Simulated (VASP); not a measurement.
# NiS (P6_3/mmc) in VASP: single point with LDA+U

Aim: the single point of NiS with LDA+U.

All numbers are computed with VASP 6.6.1; they aren't measurements. Logs are shortened: lines on timing, memory, paths and dates and some standing lists are left out, and cuts for length are marked.

### Step 1. The cell of the first run

The structure is hexagonal, space group P6_3/mmc (No. 194). The conventional cell has a = 3.420 Å, b = 3.420 Å, c = 5.300 Å, α = 90.00°, β = 90.00°, γ = 120.00°. Ni (site symmetry -3m) has 6 S at 2.38 Å and 2 Ni at 2.65 Å within 3.1 Å. S (site symmetry -6m2) has 6 Ni at 2.38 Å within 3.1 Å.

### Step 2. Single point, LDA+U

INCAR reads:

```
ALGO = Normal
EDIFF = 1E-6
ENCUT = 590
GGA_COMPAT = F
ISIF = 2
ISMEAR = 0
LASPH = T
LCHARG = F
LDAU = T
LDAUJ = 0 0
LDAUL = 2 -1
LDAUPRINT = 1
LDAUTYPE = 2
LDAUU = 6.2 0
LMAXMIX = 4
LREAL = F
LWAVE = F
NBANDS = 32
NELM = 200
PREC = Accurate
SIGMA = 0.03
```

KPOINTS reads:

```
k-points
0
Gamma
  8 8 5
```

POSCAR reads:

```
NiS
1.0
    3.4200013500      0.0000000000      0.0000000000
   -1.7100006800      2.9618080500      0.0000000000
    0.0000000000      0.0000000000      5.3000000000
Ni S
2 2
Direct
    0.0000000000      0.0000000000      0.0000000000
    0.0000000000      0.0000000000      0.5000000000
    0.3333333300      0.6666666700      0.2500000000
    0.6666666700      0.3333333300      0.7500000000
```

Potentials or basis: VASP PAW LDA potentials, release 64 (Ni_sv_GW, S).

Command:

```sh
$ cat potpaw_LDA.64/Ni_sv_GW/POTCAR potpaw_LDA.64/S/POTCAR > POTCAR
$ mpirun -np 1 vasp_std > vasp.out
```

OUTCAR:

```text
EDIFF = 1E-6
   ENCUT = 590
   ISIF = 2
   ISMEAR = 0
   LASPH = T
   LREAL = F
   NELM = 200
   PREC = Accurate

 ion  position               nearest neighbor table
   1  0.000  0.000  0.000-   3 2.38   4 2.38   4 2.38   3 2.38   4 2.38   3 2.38   2 2.65   2 2.65

   2  0.000  0.000  0.500-   3 2.38   4 2.38   4 2.38   3 2.38   4 2.38   3 2.38   1 2.65   1 2.65

   3  0.333  0.667  0.250-   1 2.38   2 2.38   1 2.38   2 2.38   1 2.38   2 2.38
   4  0.667  0.333  0.750-   1 2.38   2 2.38   1 2.38   2 2.38   1 2.38   2 2.38

  LATTYP: Found a hexagonal cell.
 ALAT       =     3.4200013500
 C/A-ratio  =     1.5497069906

  Lattice vectors:

 A1 = (   3.4200013500,   0.0000000000,   0.0000000000)
 A2 = (  -1.7100006800,   2.9618080500,   0.0000000000)
 A3 = (   0.0000000000,   0.0000000000,   5.3000000000)

Analysis of symmetry for initial positions (statically):
=====================================================================
 Subroutine PRICEL returns:
 Original cell was already a primitive cell.

 Routine SETGRP: Setting up the symmetry group for a
 hexagonal supercell.

 Subroutine GETGRP returns: Found 24 space group operations
 (whereof 12 operations were pure point group operations)
 out of a pool of 24 trial point group operations.

The static configuration has the point symmetry D_3d.
 The point group associated with its full space group is D_6h.

Analysis of symmetry for dynamics (positions and initial velocities):
=====================================================================
 Subroutine PRICEL returns:
 Original cell was already a primitive cell.

 Routine SETGRP: Setting up the symmetry group for a
 hexagonal supercell.

 Subroutine GETGRP returns: Found 24 space group operations
 (whereof 12 operations were pure point group operations)
 out of a pool of 24 trial point group operations.

The dynamic configuration has the point symmetry D_3d.
 The point group associated with its full space group is D_6h.

 Subroutine INISYM returns: Found 24 space group operations
 (whereof 12 operations are pure point group operations),
 and found     1 'primitive' translations

----------------------------------------------------------------------------------------

                                     Primitive cell

  volume of cell :      53.6858

  direct lattice vectors                    reciprocal lattice vectors
     3.420001350  0.000000000  0.000000000     0.292397545  0.168815802  0.000000000
    -1.710000680  2.961808050  0.000000000     0.000000000  0.337631603  0.000000000
     0.000000000  0.000000000  5.300000000     0.000000000  0.000000000  0.188679245

  length of vectors
     3.420001350  3.420001352  5.300000000     0.337631603  0.337631603  0.188679245

  position of ions in fractional coordinates (direct lattice)
     0.000000000  0.000000000  0.000000000
     0.000000000  0.000000000  0.500000000
     0.333333330  0.666666670  0.250000000
     0.666666670  0.333333330  0.750000000

  ion indices of the primitive-cell ions
   primitive index   ion index
                 1           1
                 2           2
                 3           3
                 4           4

----------------------------------------------------------------------------------------

 KPOINTS: k-points

Automatic generation of k-mesh.
 Grid dimensions read from file:
 generate k-points for:    8    8    5

 Generating k-lattice:

  Cartesian coordinates                     Fractional coordinates (reciprocal lattice)
     0.036549693  0.021101975  0.000000000     0.125000000  0.000000000  0.000000000
     0.000000000  0.042203950  0.000000000     0.000000000  0.125000000  0.000000000
     0.000000000  0.000000000  0.037735849     0.000000000  0.000000000  0.200000000

  Length of vectors
     0.042203950  0.042203950  0.037735849

  Shift w.r.t. Gamma in fractional coordinates (k-lattice)
     0.000000000  0.000000000  0.000000000
[... 45 lines left out ...]
   ISPIN  =      1    spin polarized calculation?
   LNONCOLLINEAR =      F non collinear calculations
   LSORBIT =      F    spin-orbit coupling
   LASPH  =      T    aspherical Exc in radial PAW
   ENCUT  =  590.0 eV  43.36 Ry    6.59 a.u.   6.77  6.77 10.50*2*pi/ulx,y,z
   NELM   =    200;   NELMIN=  2; NELMDL= -5     # of ELM steps
   EDIFF  = 0.1E-05   stopping-criterion for ELM
   LREAL  =      F    real-space projection
   EDIFFG = 0.1E-04   stopping-criterion for IOM
   NSW    =      0    number of steps for IOM
   IBRION =     -1    ionic relax: 0-MD 1-quasi-New 2-CG
   NFREE  =      0    steps in history (QN), initial steepest desc. (CG)
   ISIF   =      2    stress and relaxation
   ISYM   =      2    0-nonsym 1-usesym 2-fastsym
   POTIM  = 0.5000    time-step for ionic-motion
   TEBEG  =    0.0;   TEEND  =   0.0 temperature during run
   PSTRESS=    0.0 pullay stress
   NELECT =      48.0000    total number of electrons
   NUPDOWN=      -1.0000    fix difference up-down
   EMIN   =  10.00;   EMAX   =-10.00  energy-range for DOS
   EFERMI =   0.00;   METHOD = LEGACY
   ISMEAR =     0;   SIGMA  =   0.03  broadening in eV -4-tet -1-fermi 0-gaus
   EFERMI_NEDOS =   21; number of points for ismear=-14 and -15
   IALGO  =     38    algorithm
   IMIX   =      4    mixing-type and parameters
     AMIX     =   0.40;   BMIX     =  1.00
     AMIX_MAG =   1.60;   BMIX_MAG =  1.00
  volume/ion in A,a.u.               =      13.42        90.57
  Fermi-wavevector in a.u.,A,eV,Ry     =   1.577135  2.980353 33.842520  2.487355
  Thomas-Fermi vector in A             =   2.677863
   LORBIT       =      0    0 simple, 1 ext, 2 COOP (PROOUT), +10 PAW based schemes
 LDA+U is selected, type is set to LDAUTYPE =  2
   angular momentum for each species LDAUL =     2   -1
   U (eV)           for each species LDAUU =   6.2  0.0
   J (eV)           for each species LDAUJ =   0.0  0.0
   GGA     = CA    functional components
   LHFCALC =     F    Hartree Fock is set to
   AEXX    =    0.0000 exact exchange contribution
   IVDW    =     0    specifies the selected vdW correction
   LEPSILON=     F    determine dielectric tensor
   LRPA    =     F    only Hartree local field effects (RPA)
 non-spin polarized calculation
 Gauss-broadening in eV      SIGMA  =   0.03
  energy-cutoff  :      590.00
  volume of cell :       53.69
 maximum number of plane-waves:      1773
 NGX is ok and might be reduce to    28
   NGX = 13   NGY = 13   NGZ = 21

atom =   1  type =  1  l = 2

 onsite density matrix

spin component  1

  0.8181  0.0000  0.0000  0.0966 -0.0000
  0.0000  0.7511 -0.0000 -0.0000  0.0966
  0.0000 -0.0000  0.8857  0.0000 -0.0000
  0.0966 -0.0000  0.0000  0.7511 -0.0000
 -0.0000  0.0966 -0.0000 -0.0000  0.8181

spin component  2

  0.8181  0.0000  0.0000  0.0966 -0.0000
  0.0000  0.7511 -0.0000 -0.0000  0.0966
  0.0000 -0.0000  0.8857  0.0000 -0.0000
  0.0966 -0.0000  0.0000  0.7511 -0.0000
 -0.0000  0.0966 -0.0000 -0.0000  0.8181

 occupancies and eigenvectors

  o =  0.6824  v = -0.4069  0.5805  0.0000  0.5716 -0.4132  0.0000  0.0000  0.0000  0.0000  0.0000      0.0000  0.0000  0.0000  0.0000  0.0000  0.0000  0.0000  0.0000  0.0000  0.0000
  o =  0.6824  v =  0.0000  0.0000  0.0000  0.0000  0.0000 -0.4069  0.5805  0.0000  0.5716 -0.4132      0.0000  0.0000  0.0000  0.0000  0.0000  0.0000  0.0000  0.0000  0.0000  0.0000
  o =  0.6824  v =  0.4132  0.5716 -0.0000 -0.5805 -0.4069  0.0000  0.0000  0.0000  0.0000  0.0000      0.0000  0.0000  0.0000  0.0000  0.0000  0.0000  0.0000  0.0000  0.0000  0.0000
  o =  0.6824  v =  0.0000  0.0000  0.0000  0.0000  0.0000  0.4132  0.5716 -0.0000 -0.5805 -0.4069      0.0000  0.0000  0.0000  0.0000  0.0000  0.0000  0.0000  0.0000  0.0000  0.0000
  o =  0.8857  v =  0.0000 -0.0000 -1.0000  0.0000 -0.0000  0.0000  0.0000  0.0000  0.0000  0.0000      0.0000  0.0000  0.0000  0.0000  0.0000  0.0000  0.0000  0.0000  0.0000  0.0000
  o =  0.8857  v =  0.0000  0.0000  0.0000  0.0000  0.0000  0.0000 -0.0000 -1.0000  0.0000 -0.0000      0.0000  0.0000  0.0000  0.0000  0.0000  0.0000  0.0000  0.0000  0.0000  0.0000
  o =  0.8869  v =  0.0000  0.0000  0.0000  0.0000  0.0000 -0.5716 -0.4132 -0.0000 -0.4069 -0.5805      0.0000  0.0000  0.0000  0.0000  0.0000  0.0000  0.0000  0.0000  0.0000  0.0000
  o =  0.8869  v = -0.5716 -0.4132 -0.0000 -0.4069 -0.5805  0.0000  0.0000  0.0000  0.0000  0.0000      0.0000  0.0000  0.0000  0.0000  0.0000  0.0000  0.0000  0.0000  0.0000  0.0000
  o =  0.8869  v = -0.5805  0.4069 -0.0000 -0.4132  0.5716  0.0000  0.0000  0.0000  0.0000  0.0000      0.0000  0.0000  0.0000  0.0000  0.0000  0.0000  0.0000  0.0000  0.0000  0.0000
  o =  0.8869  v =  0.0000  0.0000  0.0000  0.0000  0.0000 -0.5805  0.4069 -0.0000 -0.4132  0.5716      0.0000  0.0000  0.0000  0.0000  0.0000  0.0000  0.0000  0.0000  0.0000  0.0000

atom =   2  type =  1  l = 2

 onsite density matrix

spin component  1

  0.8181 -0.0000  0.0000 -0.0966 -0.0000
 -0.0000  0.7511  0.0000 -0.0000 -0.0966
  0.0000  0.0000  0.8857 -0.0000 -0.0000
 -0.0966 -0.0000 -0.0000  0.7511  0.0000
 -0.0000 -0.0966 -0.0000  0.0000  0.8181

spin component  2

  0.8181 -0.0000  0.0000 -0.0966 -0.0000
 -0.0000  0.7511  0.0000 -0.0000 -0.0966
  0.0000  0.0000  0.8857 -0.0000 -0.0000
 -0.0966 -0.0000 -0.0000  0.7511  0.0000
 -0.0000 -0.0966 -0.0000  0.0000  0.8181

 occupancies and eigenvectors

  o =  0.6824  v = -0.4069 -0.5805  0.0000 -0.5716 -0.4132  0.0000  0.0000  0.0000  0.0000  0.0000      0.0000  0.0000  0.0000  0.0000  0.0000  0.0000  0.0000  0.0000  0.0000  0.0000
  o =  0.6824  v =  0.0000  0.0000  0.0000  0.0000  0.0000 -0.4069 -0.5805  0.0000 -0.5716 -0.4132      0.0000  0.0000  0.0000  0.0000  0.0000  0.0000  0.0000  0.0000  0.0000  0.0000
  o =  0.6824  v =  0.4132 -0.5716 -0.0000  0.5805 -0.4069  0.0000  0.0000  0.0000  0.0000  0.0000      0.0000  0.0000  0.0000  0.0000  0.0000  0.0000  0.0000  0.0000  0.0000  0.0000
  o =  0.6824  v =  0.0000  0.0000  0.0000  0.0000  0.0000  0.4132 -0.5716 -0.0000  0.5805 -0.4069      0.0000  0.0000  0.0000  0.0000  0.0000  0.0000  0.0000  0.0000  0.0000  0.0000
  o =  0.8857  v =  0.0000  0.0000 -1.0000 -0.0000 -0.0000  0.0000  0.0000  0.0000  0.0000  0.0000      0.0000  0.0000  0.0000  0.0000  0.0000  0.0000  0.0000  0.0000  0.0000  0.0000
  o =  0.8857  v =  0.0000  0.0000  0.0000  0.0000  0.0000  0.0000  0.0000 -1.0000 -0.0000 -0.0000      0.0000  0.0000  0.0000  0.0000  0.0000  0.0000  0.0000  0.0000  0.0000  0.0000
  o =  0.8869  v =  0.0000  0.0000  0.0000  0.0000  0.0000 -0.5716  0.4132 -0.0000  0.4069 -0.5805      0.0000  0.0000  0.0000  0.0000  0.0000  0.0000  0.0000  0.0000  0.0000  0.0000
  o =  0.8869  v = -0.5716  0.4132 -0.0000  0.4069 -0.5805  0.0000  0.0000  0.0000  0.0000  0.0000      0.0000  0.0000  0.0000  0.0000  0.0000  0.0000  0.0000  0.0000  0.0000  0.0000
  o =  0.8869  v = -0.5805 -0.4069 -0.0000  0.4132  0.5716  0.0000  0.0000  0.0000  0.0000  0.0000      0.0000  0.0000  0.0000  0.0000  0.0000  0.0000  0.0000  0.0000  0.0000  0.0000
  o =  0.8869  v =  0.0000  0.0000  0.0000  0.0000  0.0000 -0.5805 -0.4069 -0.0000  0.4132  0.5716      0.0000  0.0000  0.0000  0.0000  0.0000  0.0000  0.0000  0.0000  0.0000  0.0000

 number of electron      48.0000035 magnetization

 Free energy of the ion-electron system (eV)
  ---------------------------------------------------
  ext. energy  EPLUGINS =         0.00000000
  ---------------------------------------------------
  free energy    TOTEN  =       -16.31720463 eV

  energy without entropy =      -16.31649124  energy(sigma->0) =      -16.31684794

 E-fermi :   7.6569     XC(G=0): -12.3412

 val. band max:        7.6415102721   @ k =   0.2500   0.2500   0.0000
 cond. band min:       7.6892057321   @ k =   0.2500   0.2500   0.2000
 fundamental gap:      0.0476954600
 Fermi energy:         7.6569402325

 k-point     1 :       0.0000    0.0000    0.0000
  band No.  band energies     occupation
      1     -93.2695      2.00000
      2     -93.2641      2.00000
      3     -54.3716      2.00000
      4     -54.3368      2.00000
      5     -54.3368      2.00000
      6     -54.3306      2.00000
[... 829 lines left out ...]
     31      16.5709      0.00000
     32      18.4076      0.00000

 [... further k-points ...]
[... 5 lines left out ...]
  --------------------------------------------------------------------------------------
  -------------------------------------------------------------------------------------
  Total       -4.0755634     -4.0755634     -4.4385304      0.0000000     -0.0000000     -0.0000000
  in kB     -121.6295727   -121.6295727   -132.4618223      0.0000002     -0.0000000     -0.0000000
  external PRESSURE =    -125.2403226 kB  Pullay stress =       0.0000000 kB

 VOLUME and BASIS-vectors are now :
 -----------------------------------------------------------------------------
  energy-cutoff  :      590.00
  volume of cell :       53.69
      direct lattice vectors                 reciprocal lattice vectors
     3.420001350  0.000000000  0.000000000     0.292397545  0.168815802  0.000000000
    -1.710000680  2.961808050  0.000000000     0.000000000  0.337631603  0.000000000
     0.000000000  0.000000000  5.300000000     0.000000000  0.000000000  0.188679245

 POSITION                                       TOTAL-FORCE (eV/Angst)
 -----------------------------------------------------------------------------------
      0.00000      0.00000      0.00000         0.000000      0.000000     -0.000000
      0.00000      0.00000      2.65000         0.000000      0.000000     -0.000000
     -0.00000      1.97454      1.32500         0.000000      0.000000      0.000000
      1.71000      0.98727      3.97500        -0.000000     -0.000000     -0.000000
 -----------------------------------------------------------------------------------
    total drift:                               -0.000000     -0.000000      0.000000

  FREE ENERGIE OF THE ION-ELECTRON SYSTEM (eV)
  ---------------------------------------------------
  free  energy   TOTEN  =       -16.3172046349 eV

  energy  without entropy=      -16.3164912360  energy(sigma->0) =      -16.31684794
```

Run time: 97 s. Hardware: 1 thread of Intel Xeon Platinum 8259CL at 2.50GHz (Skylake/Cascade Lake), shared host; peak memory 0.2 GiB.

Results:

```
Free energy            : -16.3172 eV
Pressure               : -12.5 GPa
Band gap on the k mesh : zero (bands 24 and 25 overlap by 0.65 eV)
```

Stress tensor (GPa, compression positive):
```
-12.16   0.00   0.00
  0.00 -12.16   0.00
  0.00   0.00 -13.25
```

Levels at points of the mesh, in eV from the Fermi level:
| k point | band 20 | band 21 | band 22 | band 23 | band 24 | band 25 | band 26 | band 27 | band 28 | band 29 |
| --- | --- | --- | --- | --- | --- | --- | --- | --- | --- | --- |
| (0.00, 0.00, 0.00) | -1.85 | -1.43 | -1.43 | -1.41 | -0.78 | 1.54 | 1.54 | 3.78 | 4.55 | 6.95 |
| (0.50, 0.00, 0.00) | -2.56 | -2.55 | -2.20 | -1.80 | -0.72 | 0.45 | 1.68 | 4.73 | 4.74 | 5.13 |

Eigenvalues of the final occupation matrices:
```
    site  spin  trace               eigenvalues
site 1 d     1   4.02  0.68 0.68 0.89 0.89 0.89
site 1 d     2   4.02  0.68 0.68 0.89 0.89 0.89
site 2 d     1   4.02  0.68 0.68 0.89 0.89 0.89
site 2 d     2   4.02  0.68 0.68 0.89 0.89 0.89
```

Caveat: the cell stands under tension; the run has no spin polarisation; U without spin polarisation on a metal has little footing. Spin polarisation is off, so any magnetic state and its effect on volume and gap are missing.
